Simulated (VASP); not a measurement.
# SiH4C16 in VASP: single point with LDA

Aim: the single point of SiH4C16 with LDA.

Everything below comes from runs of VASP 6.6.1. Logs are shortened: lines on timing, memory, paths and dates and some standing lists are left out, and cuts for length are marked.

### Step 1. The cell of the first run

The cell holds a slab with vacuum, 21 atoms: a = 5.049 Å, b = 5.049 Å, c = 15.676 Å, α = 90.00°, β = 90.00°, γ = 60.00°.

### Step 2. Single point, LDA, collinear spin

The input, INCAR:

```
SYSTEM = SiH4C16
PREC = Accurate
ENCUT = 520
EDIFF = 1E-6
ISMEAR = 0
SIGMA = 0.05
LREAL = .FALSE.
LASPH = .TRUE.
NELM = 200
ALGO = Normal
ISIF = 2
LWAVE = .FALSE.
LCHARG = .TRUE.
ISPIN = 2
MAGMOM = 0 0 0 0 0 0 0 0 0 0 0 0 0 0 0 0 -0.21 0 0 0 0.08
LORBIT = 11
GGA = CA
LELF = .TRUE.
LVHAR = .TRUE.
NBANDS = 56
GGA_COMPAT = .FALSE.
NELMDL = -8
```

The input, KPOINTS:

```
Automatic mesh
0
G
  3 3 1
  0 0 0
```

The input, POSCAR:

```
SiH4C16
1.0
    5.0487420000      0.0000000000      0.0000000000
    2.5243710000      4.3723390000      0.0000000000
    0.0000000000      0.0000000000     15.6764260000
H C Si
4 16 1
Direct
    0.1666667848      0.1666666285      0.0637901139
    0.6666667848      0.1666666285      0.0637901139
    0.1666666285      0.6666667429      0.0637901139
    0.6666666285      0.6666667429      0.0637901139
    0.1666667848      0.1666666285      0.1339591052
    0.6666667848      0.1666666285      0.1339591052
    0.1666666285      0.6666667429      0.1339591052
    0.6666666285      0.6666667429      0.1339591052
   -0.1666666285      0.3333332571      0.1668292250
    0.3333333715      0.3333332571      0.1668292250
   -0.1666667848      0.8333333715      0.1668292250
    0.3333332152      0.8333333715      0.1668292250
   -0.1679148414      0.3349296566      0.2662262432
    0.3258867039      0.3370582656      0.2636119355
   -0.1678983282      0.8329704078      0.2662327497
    0.3273198627      0.8363297082      0.2727464155
   -0.0126688645      0.0063329948      0.2973756901
    0.4993814977      0.0029883319      0.2956642031
   -0.0007585117      0.5003763432      0.2885239276
    0.4993788763      0.4976260990      0.2956748560
    0.5730057145      0.2135161523      0.3871261855
```

Potentials or basis: VASP PAW LDA potentials, release 64 (H, C, Si).

Run with:

```sh
$ cat potpaw_LDA.64/H/POTCAR potpaw_LDA.64/C/POTCAR potpaw_LDA.64/Si/POTCAR > POTCAR
$ mpirun -np 1 vasp_std > vasp.out
```

OUTCAR:

```text
SYSTEM = SiH4C16
   PREC = Accurate
   ENCUT = 520
   EDIFF = 1E-6
   ISMEAR = 0
   LREAL = .FALSE.
   LASPH = .TRUE.
   NELM = 200
   ISIF = 2
   ISPIN = 2
   LORBIT = 11
   GGA = CA
   NELMDL = -8

 ion  position               nearest neighbor table
   1  0.167  0.167  0.064-   5 1.10
   2  0.667  0.167  0.064-   6 1.10
   3  0.167  0.667  0.064-   7 1.10
   4  0.667  0.667  0.064-   8 1.10
   5  0.167  0.167  0.134-   1 1.10  10 1.55  12 1.55   9 1.55
   6  0.667  0.167  0.134-   2 1.10   9 1.55  11 1.55  10 1.55
   7  0.167  0.667  0.134-   3 1.10  12 1.55  11 1.55  10 1.55
   8  0.667  0.667  0.134-   4 1.10  11 1.55  12 1.55   9 1.55
   9  0.833  0.333  0.167-   6 1.55   5 1.55   8 1.55  13 1.56
  10  0.333  0.333  0.167-  14 1.52   5 1.55   6 1.55   7 1.55
  11  0.833  0.833  0.167-   8 1.55   6 1.55   7 1.55  15 1.56
  12  0.333  0.833  0.167-   7 1.55   5 1.55   8 1.55  16 1.66
  13  0.832  0.335  0.266-  19 1.50  17 1.52  20 1.53   9 1.56  21 2.55
  14  0.326  0.337  0.264-  19 1.48  10 1.52  18 1.55  20 1.55  21 2.22
  15  0.832  0.833  0.266-  19 1.50  17 1.52  18 1.53  11 1.56  21 2.55
  16  0.327  0.836  0.273-  20 1.52  18 1.52  17 1.54  12 1.66
  17  0.987  0.006  0.297-  15 1.52  13 1.52  16 1.54  21 2.29
  18  0.499  0.003  0.296-  16 1.52  15 1.53  14 1.55  21 1.93
  19  0.999  0.500  0.289-  14 1.48  15 1.50  13 1.50
  20  0.499  0.498  0.296-  16 1.52  13 1.53  14 1.55  21 1.93
  21  0.573  0.214  0.387-  20 1.93  18 1.93  14 2.22  17 2.29  13 2.55  15 2.55

  LATTYP: Found a hexagonal cell.
 ALAT       =     5.0487421480
 C/A-ratio  =     3.1050161685

  Lattice vectors:

 A1 = (  -2.5243710000,  -4.3723390000,   0.0000000000)
 A2 = (   5.0487420000,   0.0000000000,   0.0000000000)
 A3 = (   0.0000000000,   0.0000000000,  15.6764260000)

Analysis of symmetry for initial positions (statically):
=====================================================================
 Subroutine PRICEL returns:
 Original cell was already a primitive cell.

 Routine SETGRP: Setting up the symmetry group for a
 hexagonal supercell.

 Subroutine GETGRP returns: Found  1 space group operations
 (whereof  1 operations were pure point group operations)
 out of a pool of 24 trial point group operations.

The static configuration has the point symmetry C_1 .

Analysis of symmetry for dynamics (positions and initial velocities):
=====================================================================
 Subroutine PRICEL returns:
 Original cell was already a primitive cell.

 Routine SETGRP: Setting up the symmetry group for a
 hexagonal supercell.

 Subroutine GETGRP returns: Found  1 space group operations
[... 181 lines left out ...]
  ---------------------------------------------------
  free energy    TOTEN  =      -175.72831194 eV

  energy without entropy =     -175.72831192  energy(sigma->0) =     -175.72831193

 E-fermi :   0.5017     XC(G=0):  -5.6514

 val. band max:        0.3173541425   @ k =  -0.3333   0.3333   0.0000
 cond. band min:       0.6859407363   @ k =  -0.3333   0.3333   0.0000
 fundamental gap:      0.3685865938
 Fermi energy:         0.5016556512

 spin component 1

 k-point     1 :       0.0000    0.0000    0.0000
  band No.  band energies     occupation
      1     -20.2489      1.00000
      2     -17.4943      1.00000
      3     -15.2324      1.00000
      4     -14.9803      1.00000
      5     -14.6244      1.00000
      6     -14.0883      1.00000
[... 244 lines left out ...]
     47       7.0537      0.00000
     48       7.1351      0.00000
 Fermi energy:         0.5016556512

 spin component 2

 k-point     1 :       0.0000    0.0000    0.0000
  band No.  band energies     occupation
      1     -20.2489      1.00000
      2     -17.4943      1.00000
      3     -15.2324      1.00000
      4     -14.9803      1.00000
      5     -14.6244      1.00000
      6     -14.0883      1.00000
[... 244 lines left out ...]
     47       7.0537      0.00000
     48       7.1351      0.00000
 [bands above 48 left out]

------------------------ aborting loop because EDIFF is reached ----------------------------------------

  FORCE on cell =-STRESS in cart. coord.  units (eV):
  Direction    XX          YY          ZZ          XY          YZ          ZX
  --------------------------------------------------------------------------------------
  -------------------------------------------------------------------------------------
  Total       -9.9180372     -8.9866962     -1.8627813      0.8052413     -1.1965079      2.0682844
  in kB      -45.9189823    -41.6070171     -8.6243899      3.7281431     -5.5396470      9.5758375
  external PRESSURE =     -32.0501298 kB  Pullay stress =       0.0000000 kB

 VOLUME and BASIS-vectors are now :
 -----------------------------------------------------------------------------
  energy-cutoff  :      520.00
  volume of cell :      346.05
      direct lattice vectors                 reciprocal lattice vectors
     5.048742000  0.000000000  0.000000000     0.198069143 -0.114355268  0.000000000
     2.524371000  4.372339000  0.000000000     0.000000000  0.228710537  0.000000000
     0.000000000  0.000000000 15.676426000     0.000000000  0.000000000  0.063790050

 POSITION                                       TOTAL-FORCE (eV/Angst)
 -----------------------------------------------------------------------------------
      1.26219      0.72872      1.00000         0.011951      0.008418     -0.276677
      3.78656      0.72872      1.00000        -0.044626      0.025685     -0.223989
      2.52437      2.91489      1.00000        -0.001366     -0.014563     -0.276717
      5.04874      2.91489      1.00000        -0.019335      0.011221     -0.283801
      1.26219      0.72872      2.10000        -0.073470     -0.131077      1.776278
      3.78656      0.72872      2.10000         0.098031     -0.056658      1.724964
[... 13 lines left out ...]
      3.77743      2.17579      4.63513        -0.028708      0.042600      0.031092
      3.43195      0.93356      6.06875         0.803366     -0.466029      0.004922
 -----------------------------------------------------------------------------------
    total drift:                                0.000130     -0.000078      0.000761

  FREE ENERGIE OF THE ION-ELECTRON SYSTEM (eV)
  ---------------------------------------------------
  free  energy   TOTEN  =      -175.7283119372 eV

  energy  without entropy=     -175.7283119215  energy(sigma->0) =     -175.72831193

 total charge

# of ion       s       p       d       tot
------------------------------------------
    1        0.632   0.044   0.000   0.676
    2        0.631   0.045   0.000   0.675
    3        0.632   0.044   0.000   0.676
    4        0.632   0.044   0.000   0.676
    5        0.828   1.761   0.000   2.589
    6        0.829   1.761   0.000   2.590
[... 13 lines left out ...]
   20        0.826   1.732   0.000   2.559
   21        0.853   0.738   0.000   1.590
--------------------------------------------------
tot         16.569  28.660   0.000  45.229

 magnetization (x)

# of ion       s       p       d       tot
------------------------------------------
    1        0.000   0.000   0.000   0.000
    2       -0.000  -0.000   0.000  -0.000
    3        0.000   0.000   0.000   0.000
    4       -0.000   0.000   0.000  -0.000
    5        0.000   0.000   0.000   0.000
    6       -0.000  -0.000   0.000  -0.000
[... 13 lines left out ...]
   20        0.000   0.000   0.000   0.000
   21        0.000   0.000   0.000   0.000
--------------------------------------------------
tot          0.000  -0.000   0.000  -0.000
```

Run time: 13 min. Hardware: 1 thread of Oxide Virtual Turin-like, shared host; peak memory 0.43 GiB.

Results:

| Property | Result |
| --- | --- |
| Free energy | -175.7283 eV |
| Largest force | 2.404 eV/Å |
| Band gap on the k mesh | 0.37 eV |
| Net moment | 0.00 μB per cell |
| Valence electrons inside the program's atomic spheres | H 0.68; C 2.59, 2.54, 2.56, 2.51, 2.58, 2.60, 2.50 (each value once); Si 1.59 |

Forces in eV/Å, atoms in the order of the input:
```
H    0.012  0.008 -0.277
H   -0.045  0.026 -0.224
H   -0.001 -0.015 -0.277
H   -0.019  0.011 -0.284
C   -0.073 -0.131  1.776
C    0.098 -0.057  1.725
C    0.077  0.129  1.776
C   -0.077  0.044  1.860
C   -0.022 -0.054 -1.788
C   -0.153  0.089 -2.397
C    0.036  0.046 -1.788
C   -0.206  0.118 -0.279
C   -0.047  0.028 -0.063
C   -0.036  0.020  0.111
C   -0.050  0.028 -0.065
C   -0.044  0.028  0.047
C   -0.082  0.048  0.228
C   -0.051  0.004  0.036
C   -0.090  0.051 -0.154
C   -0.029  0.043  0.031
Si   0.803 -0.466  0.005
```

Caveat: the k points lie up to 0.48 Å⁻¹ apart; there is no dipole correction, which matters where the two faces differ.
